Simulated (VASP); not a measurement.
MoS2 (v_r1.a), 3 atoms in the cell. The cell holds a slab with vacuum, 3 atoms: a = 3.157 Å, b = 3.157 Å, c = 24.520 Å, α = 90.00°, β = 90.00°, γ = 120.00°. 

- Program: VASP 6.6.1
- Task: single point
- Functional: PBEsol
- Dispersion: D4
- Potentials or basis: VASP PAW PBE potentials, release 64 (S, Mo_sv)
- Cutoff: 400 eV
- k mesh: 12 × 12 × 1
- Occupations: gaussian, width 0.04 eV
- Spin: no spin polarisation
- Dipole correction: yes
- Further INCAR settings: ALGO = Normal; EDIFF = 1e-06; NBANDS = 20; NELMDL = -8

Potentials or basis: VASP PAW PBE potentials, release 64 (S, Mo_sv).

The run is started by

```sh
$ cat potpaw_PBE.64/S/POTCAR potpaw_PBE.64/Mo_sv/POTCAR > POTCAR
$ mpirun -np 1 vasp_std > vasp.out
```

Hardware: 1 thread of Intel Xeon 8259CL (shared host).

How long does it take, and how much memory?

Run time: 2.5 min on 1 thread of Intel Xeon 8259CL, on a shared host, peak memory 0.28 GiB. Counts: scf iterations 26, k points 19.
